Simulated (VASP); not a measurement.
Write the native input for VASP 6.6.1 that does the following.

```yaml
Task: single point
Functional: r2SCAN
Potentials_or_basis: VASP PAW PBE potentials, release 64 (V_sv, N)
Cutoff: 520 eV
k_mesh: 12 × 12 × 12
Occupations: gaussian, width 0.1 eV
Spin: no spin polarisation
Dipole_correction: no
Further_INCAR_settings: ALGO = Normal; EDIFF = 1e-06; NBANDS = 32
```

The system is VN2.

```
V N
1.0
    -2.14647    2.14647    2.45689
     2.14647   -2.14647    2.45689
     2.14647    2.14647   -2.45689
V N
2 4
Direct
  0.25000 0.25000 0.00000
  0.75000 0.75000 0.00000
  0.11408 0.61408 0.72816
  0.61408 0.88592 0.50000
  0.88592 0.38592 0.27184
  0.38592 0.11408 0.50000
```

The input as run:

POSCAR

```
VN2
1.0
   -2.1464680937      2.1464680937      2.4568923196
    2.1464680937     -2.1464680937      2.4568923196
    2.1464680937      2.1464680937     -2.4568923196
V N
2 4
Direct
    0.2500000000      0.2500000000      0.0000000000
    0.7500000000      0.7500000000      0.0000000000
    0.1140815398      0.6140815398      0.7281630797
    0.6140815398      0.8859184602      0.5000000000
    0.8859184602      0.3859184602      0.2718369203
    0.3859184602      0.1140815398      0.5000000000
```

INCAR.step1

```
ALGO = Normal ; EDIFF = 1E-4
ENCUT = 520 ; GGA = PE
ISMEAR = 0 ; LASPH = T
LCHARG = F ; LREAL = F
LWAVE = T ; NBANDS = 32
NELM = 100 ; PREC = Accurate
SIGMA = 0.1
```

INCAR.step2

```
ALGO = Normal ; EDIFF = 1E-6
ENCUT = 520 ; ISIF = 2
ISMEAR = 0 ; ISTART = 1
LASPH = T ; LCHARG = F
LMIXTAU = T ; LREAL = F
LWAVE = F ; METAGGA = R2SCAN
NBANDS = 32 ; NELM = 100
PREC = Accurate ; SIGMA = 0.1
```

KPOINTS

```
k-points
0
Gamma
  12 12 12
```

Potentials or basis: VASP PAW PBE potentials, release 64 (V_sv, N).

Launch:

```console
$ cat potpaw_PBE.64/V_sv/POTCAR potpaw_PBE.64/N/POTCAR > POTCAR
$ cp INCAR.step1 INCAR
$ mpirun -np 1 vasp_std > vasp.out
$ cp INCAR.step2 INCAR
$ mpirun -np 1 vasp_std > vasp.out
```

Results of the run:

```json
{
 "Pressure": "1.5 GPa",
 "Largest force": "0.076 eV/Å",
 "Band gap on the k mesh": "zero (band 23 reaches 11.95 eV, above the bottom of band 24 at 11.48 eV)"
}
```

Caveat: the PAW data sets were made with another functional, which shifts forces and pressure a little; the run has no spin polarisation.

It took 7.5 min on 1 thread of Intel(R) Xeon(R) 6975P-C (Granite Rapids) (shared host), peak memory 0.3 GiB.
